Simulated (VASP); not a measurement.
BaTiO3: single point with PBE+U

Crystal: BaTiO3.

```
Ba Ti O
1.0
     4.01120    0.00000    0.00000
     0.00000    4.01120    0.00000
     0.00000    0.00000    4.12677
Ba Ti O
1 1 3
Direct
  0.00000 0.00000 0.99551
  0.50000 0.50000 0.48120
  0.50000 0.50000 0.03153
  0.50000 0.00000 0.51738
  0.00000 0.50000 0.51738
```

```json
{
  "Program": "VASP 6.6.1",
  "Task": "single point",
  "Functional": "PBE",
  "Potentials or basis": "VASP PAW PBE potentials, release 64 (Ba_sv, Ti_sv, O)",
  "Cutoff": "520 eV",
  "k mesh": "8 × 8 × 8",
  "Occupations": "gaussian, width 0.02 eV",
  "Spin": "no spin polarisation",
  "Hubbard terms": "Ti d U = 4.0 eV",
  "Dipole correction": "no",
  "Further INCAR settings": "ALGO = Normal; EDIFF = 1e-06; NBANDS = 28"
}
```

```yaml
Pressure: 3.5 GPa
Largest_force: 0.570 eV/Å
Band_gap_on_the_k_mesh: 2.23 eV (least direct gap 2.70 eV)
```

Forces in eV/Å, atoms in the order of the input:
```
Ba   0.000  0.000  0.042
Ti   0.000  0.000  0.558
O    0.000  0.000 -0.570
O    0.000  0.000 -0.015
O    0.000  0.000 -0.015
```

Stress tensor (GPa, compression positive):
```
3.32 0.00 0.00
0.00 3.32 0.00
0.00 0.00 3.84
```

Levels at points of the mesh, in eV from the valence-band top:
```tsv
k point	band 18	band 19	band 20	band 21	band 22	band 23
(0.00, 0.00, 0.00)	-0.63	-0.47	-0.47	2.23	2.54	2.54
(0.50, 0.00, 0.00)	-1.66	-1.27	-1.11	2.67	3.83	3.87
(0.50, 0.50, 0.00)	-1.07	-1.07	-0.07	3.90	3.90	4.23
(0.00, 0.00, 0.50)	-1.93	-0.79	-0.79	2.39	3.80	3.80
(0.50, 0.00, 0.50)	-1.07	-1.02	-0.33	3.82	3.87	4.17
(0.50, 0.50, 0.50)	-0.26	-0.26	0.00	4.39	4.39	4.49
```

Eigenvalues of the final occupation matrices:
```
    site  spin  trace               eigenvalues
site 2 d     1   0.80  0.10 0.11 0.11 0.23 0.25
site 2 d     2   0.80  0.10 0.11 0.11 0.23 0.25
```

Run time: 65 s on 1 thread of Intel(R) Xeon(R) 6975P-C (Granite Rapids), on a shared host, peak memory 0.27 GiB.

Caveat: the cell stands under pressure; spin-orbit coupling is left out, which moves the levels of the heavy elements. A k mesh can miss the band edges.
